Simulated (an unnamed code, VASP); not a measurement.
## RbMg2 in VASP and in the unnamed code

```xyz
6
Lattice="1.9225 -13.6252 0.0000 1.9225 13.6252 0.0000 0.0000 0.0000 4.8323" Properties=species:S:1:pos:R:3 pbc="T T T"
Rb    1.9006   -4.6941    1.1771
Rb    1.9023    4.7174    3.5299
Mg    1.9257    1.3404    1.2154
Mg    1.8927   12.4645    1.2168
Mg    1.8593  -12.4036    3.6447
Mg    1.9446   -1.2616    3.5940
```

Change from the starting cell: atoms moved at random, drawn with an rms of 0.05 Å.

Alike in both runs: task single point; functional PBE; k mesh 7 × 7 × 6; occupations fermi-dirac, width 0.05 eV; no spin polarisation.

|  | VASP | unnamed code |
| --- | --- | --- |
| version | VASP 6.6.1 | unnamed code |
| potentials or method | VASP PAW PBE potentials, release 64 (Rb_sv, Mg) | unnamed-code PAW |
| plane-wave cutoff (eV) | 520 | 420 |
| valence electrons in the cell | 26 | 58 |

The unnamed code gave:

- gap on the k mesh at the Fermi level (eV): none
- pressure (GPa): 0.0
- traceless stress, the component that is largest in VASP (GPa): 0.52
- rms of the force components (eV/Å): 0.073

**Question.** Which values does VASP return?

**Answer.** gap on the k mesh at the Fermi level (eV): none; pressure (GPa): 0.0; traceless stress, the component that is largest in VASP (GPa): 0.52; rms of the force components (eV/Å): 0.074.

Atom by atom the forces differ by 0.003 eV/Å (rms over components). A gap of «none» marks a metal or a gap that the smearing closes. With one functional, cell and mesh, what is left measures potentials, basis and numerics. VASP's potentials hold 26 valence electrons a cell and the unnamed code's 58, so a difference there can come from the potentials and not from the codes.

How long it took:

|  | VASP | unnamed code |
| --- | --- | --- |
| wall time | not given | 138 s |
| run on | 1 core | 2 threads |
| processor | Intel Xeon 6975P-C (Granite Rapids) | Intel Xeon at 2.5 GHz (Skylake/Cascade Lake) |
| launch command | `mpirun -np 1 vasp_std > vasp.out` | `dft run input.yaml --threads 2 --pin off --max-ram 5120MiB --backend cpu --events-out ev --progress --plain --runs-dir out` |

Each time is that of a single run on a shared host, so it is rough. A run may also have computed things that aren't shown. The unnamed code was a development build. These times show the scale of the cost.
